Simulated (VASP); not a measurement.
# Y3As2 (an interface model) in VASP: single point with PBE+D3(BJ)

Aim: the single point of Y3As2 (an interface model) with PBE+D3(BJ).

All numbers are computed with VASP 6.6.1; they aren't measurements. Logs are shortened: lines on timing, memory, paths and dates and some standing lists are left out, and cuts for length are marked.

**1. The cell of the first run**

The cell holds layers of an interface, 5 atoms: a = 3.571 Å, b = 3.571 Å, c = 23.918 Å, α = 90.00°, β = 90.00°, γ = 120.00°.

**2. Single point, PBE+D3(BJ)**

Contents of INCAR:

```
ALGO = Normal
DIPOL = 0.5 0.5 0.517
EDIFF = 1E-6
ENCUT = 400
GGA = PE
GGA_COMPAT = False
IDIPOL = 3
ISIF = 2
ISMEAR = 1
IVDW = 12
LASPH = True
LCHARG = True
LDIPOL = True
LELF = True
LREAL = False
LVACPOTAV = True
LVHAR = True
LWAVE = False
NBANDS = 30
NELM = 120
NELMDL = -8
PREC = Accurate
SIGMA = 0.1
```

Contents of KPOINTS:

```
k-points
0
Gamma
  12 12 1
```

Contents of POSCAR:

```
Y3As2
1.0
    3.5708955110      0.0000000000      0.0000000000
   -1.7854477555      3.0924862268      0.0000000000
    0.0000000000      0.0000000000     23.9178377793
Y As
3 2
Direct
    0.6666666667      0.3333333333      0.2926685959
    0.3333333333      0.6666666667      0.4090052305
    0.6666666667      0.3333333333      0.5277752905
    0.6666666667      0.3333333333      0.6490117286
    0.3333333333      0.6666666667      0.7076556049
```

Potentials or basis: VASP PAW PBE potentials, release 64 (Y_sv, As).

Started as:

```sh
cat potpaw_PBE.64/Y_sv/POTCAR potpaw_PBE.64/As/POTCAR > POTCAR
mpirun -np 1 vasp_std > vasp.out
```

OUTCAR:

```text
EDIFF = 1E-6
   ENCUT = 400
   GGA = PE
   ISIF = 2
   ISMEAR = 1
   IVDW = 12
   LASPH = True
   LREAL = False
   NELM = 120
   NELMDL = -8
   PREC = Accurate
 IVDW          = 12

 ion  position               nearest neighbor table
   1  0.667  0.333  0.293-   2 3.46   2 3.46   2 3.46
   2  0.333  0.667  0.409-   1 3.46   1 3.46   1 3.46   3 3.51   3 3.51   3 3.51
   3  0.667  0.333  0.528-   4 2.90   2 3.51   2 3.51   2 3.51
   4  0.667  0.333  0.649-   5 2.49   5 2.49   5 2.49   3 2.90
   5  0.333  0.667  0.708-   4 2.49   4 2.49   4 2.49

  LATTYP: Found a hexagonal cell.
 ALAT       =     3.5708955110
 C/A-ratio  =     6.6979943002

  Lattice vectors:

 A1 = (   3.5708955110,   0.0000000000,   0.0000000000)
 A2 = (  -1.7854477555,   3.0924862268,   0.0000000000)
 A3 = (   0.0000000000,   0.0000000000,  23.9178377793)

Analysis of symmetry for initial positions (statically):
=====================================================================
 Subroutine PRICEL returns:
 Original cell was already a primitive cell.

 Routine SETGRP: Setting up the symmetry group for a
 hexagonal supercell.

 Subroutine GETGRP returns: Found  6 space group operations
 (whereof  6 operations were pure point group operations)
 out of a pool of 24 trial point group operations.

The static configuration has the point symmetry C_3v.

Analysis of symmetry for dynamics (positions and initial velocities):
=====================================================================
 Subroutine PRICEL returns:
 Original cell was already a primitive cell.

 Routine SETGRP: Setting up the symmetry group for a
 hexagonal supercell.

 Subroutine GETGRP returns: Found  6 space group operations
 (whereof  6 operations were pure point group operations)
 out of a pool of 24 trial point group operations.

The dynamic configuration has the point symmetry C_3v.

 Subroutine INISYM returns: Found  6 space group operations
 (whereof  6 operations are pure point group operations),
 and found     1 'primitive' translations

----------------------------------------------------------------------------------------

                                     Primitive cell

  volume of cell :     264.1234

  direct lattice vectors                    reciprocal lattice vectors
     3.570895511  0.000000000  0.000000000     0.280041798  0.161682208  0.000000000
    -1.785447755  3.092486227  0.000000000     0.000000000  0.323364415  0.000000000
     0.000000000  0.000000000 23.917837779     0.000000000  0.000000000  0.041809799
[... 91 lines left out ...]
   ISYM   =      2    0-nonsym 1-usesym 2-fastsym
   POTIM  = 0.5000    time-step for ionic-motion
   TEBEG  =    0.0;   TEEND  =   0.0 temperature during run
   PSTRESS=    0.0 pullay stress
   NELECT =      43.0000    total number of electrons
   NUPDOWN=      -1.0000    fix difference up-down
   EMIN   =  10.00;   EMAX   =-10.00  energy-range for DOS
   EFERMI =   0.00;   METHOD = LEGACY
   ISMEAR =     1;   SIGMA  =   0.10  broadening in eV -4-tet -1-fermi 0-gaus
   EFERMI_NEDOS =   21; number of points for ismear=-14 and -15
   IALGO  =     38    algorithm
   IMIX   =      4    mixing-type and parameters
     AMIX     =   0.40;   BMIX     =  1.00
     AMIX_MAG =   1.60;   BMIX_MAG =  1.00
  volume/ion in A,a.u.               =      52.82       356.48
  Fermi-wavevector in a.u.,A,eV,Ry     =   0.893913  1.689251 10.872156  0.799081
  Thomas-Fermi vector in A             =   2.016051
   LORBIT       =      0    0 simple, 1 ext, 2 COOP (PROOUT), +10 PAW based schemes
   GGA     = PE    functional components
   LHFCALC =     F    Hartree Fock is set to
   AEXX    =    0.0000 exact exchange contribution
   IVDW    =    12    specifies the selected vdW correction
   LEPSILON=     F    determine dielectric tensor
   LRPA    =     F    only Hartree local field effects (RPA)
 non-spin polarized calculation
 Methfessel and Paxton  Order N= 1 SIGMA  =   0.10
  energy-cutoff  :      400.00
  volume of cell :      264.12
 maximum number of plane-waves:      4822
 NGX is ok and might be reduce to    24
   NGX = 11   NGY = 11   NGZ = 79

 dipolmoment           0.000000      0.000000     -0.205719 electrons x Angstroem

 number of electron      42.9999998 magnetization

 dipolmoment           0.000000      0.000000      0.063908 electrons x Angstroem

 Free energy of the ion-electron system (eV)
  ---------------------------------------------------
  ext. energy  EPLUGINS =         0.00000000
  ---------------------------------------------------
  free energy    TOTEN  =       -27.84394496 eV

  energy without entropy =      -27.84792294  energy(sigma->0) =      -27.84527096

 E-fermi :   0.3178     XC(G=0):  -5.7507

 val. band max:        0.3132745800   @ k =   0.2500  -0.0000   0.0000
 cond. band min:       0.3627052689   @ k =   0.2500   0.2500   0.0000
 fundamental gap:      0.0494306889
 Fermi energy:         0.3178457996

 k-point     1 :       0.0000    0.0000    0.0000
  band No.  band energies     occupation
      1     -42.6537      2.00000
      2     -42.4057      2.00000
      3     -42.0499      2.00000
      4     -22.7556      2.00000
      5     -22.4903      2.00000
      6     -22.3907      2.00000
[... 616 lines left out ...]
     29       3.0268      0.00000
     30       3.0465      0.00000

------------------------ aborting loop because EDIFF is reached ----------------------------------------

 Edisp (eV)   -1.47134

 E8    (eV) :    -0.7360

  FORCE on cell =-STRESS in cart. coord.  units (eV):
  Direction    XX          YY          ZZ          XY          YZ          ZX
  --------------------------------------------------------------------------------------
  -------------------------------------------------------------------------------------
  Total      -0.53687    -0.53687     0.01095     0.00000     0.00000     0.00000
  in kB      -3.25664    -3.25664     0.06645     0.00000     0.00000     0.00000
  external pressure =       -2.15 kB  Pullay stress =        0.00 kB

 VOLUME and BASIS-vectors are now :
 -----------------------------------------------------------------------------
  energy-cutoff  :      400.00
  volume of cell :      264.12
      direct lattice vectors                 reciprocal lattice vectors
     3.570895511  0.000000000  0.000000000     0.280041798  0.161682208  0.000000000
    -1.785447755  3.092486227  0.000000000     0.000000000  0.323364415  0.000000000
     0.000000000  0.000000000 23.917837779     0.000000000  0.000000000  0.041809799

 POSITION                                       TOTAL-FORCE (eV/Angst)
 -----------------------------------------------------------------------------------
      1.78545      1.03083      7.00000         0.000000     -0.000000      0.008575
     -0.00000      2.06166      9.78252        -0.000000      0.000000     -0.002586
      1.78545      1.03083     12.62324        -0.000000      0.000000     -0.006306
      1.78545      1.03083     15.52296         0.000000     -0.000000     -0.070352
     -0.00000      2.06166     16.92559        -0.000000      0.000000      0.070669
 -----------------------------------------------------------------------------------
    total drift:                               -0.000000      0.000000     -0.000177

  FREE ENERGIE OF THE ION-ELECTRON SYSTEM (eV)
  ---------------------------------------------------
  free  energy   TOTEN  =       -29.3152810786 eV

  energy  without entropy=      -29.3192590539  energy(sigma->0) =      -29.31660707

 vacuum level on the upper side and lower side of the slab         4.572         3.524
```

stdout:

```text
POSCAR found type information on POSCAR Y As
 POSCAR found :  2 types and       5 ions
 scaLAPACK will be used
 LDA part: xc-table for (Slater+PW92), standard interpolation
 POSCAR, INCAR and KPOINTS ok, starting setup
 FFT: planning ... GRIDC
 FFT: planning ... GRID_SOFT
 FFT: planning ... GRID
 WAVECAR not read
 entering main loop
 -----------------------------------------------------------------------------
|                                                                             |
|           W    W    AA    RRRRR   N    N  II  N    N   GGGG   !!!           |
|           W    W   A  A   R    R  NN   N  II  NN   N  G    G  !!!           |
|           W    W  A    A  R    R  N N  N  II  N N  N  G       !!!           |
|           W WW W  AAAAAA  RRRRR   N  N N  II  N  N N  G  GGG   !            |
|           WW  WW  A    A  R   R   N   NN  II  N   NN  G    G                |
|           W    W  A    A  R    R  N    N  II  N    N   GGGG   !!!           |
|                                                                             |
|     Did not find any points to average over, which means that no vacuum     |
|     field-free region was found. Please increase the size of  your cell     |
|     in the dimension of the dipole correction to obtain accurate            |
|     workfunction values.                                                    |
|                                                                             |
 -----------------------------------------------------------------------------
```

It took 5.7 min on 1 thread of Intel Xeon 8481C, shared host; peak memory 0.36 GiB.

What came out:

```
Free energy                : -29.3153 eV
Largest force              : 0.071 eV/Å
Band gap on the k mesh     : zero (an odd number of electrons rules out a gap without spin polarisation)
Dispersion energy per atom : -0.294 eV
```

Forces in eV/Å, atoms in the order of the input:
```
Y    0.000  0.000  0.009
Y    0.000  0.000 -0.003
Y    0.000  0.000 -0.006
As   0.000  0.000 -0.070
As   0.000  0.000  0.071
```

The gap in the log of VASP goes by the Fermi energy; the results here count the filled bands.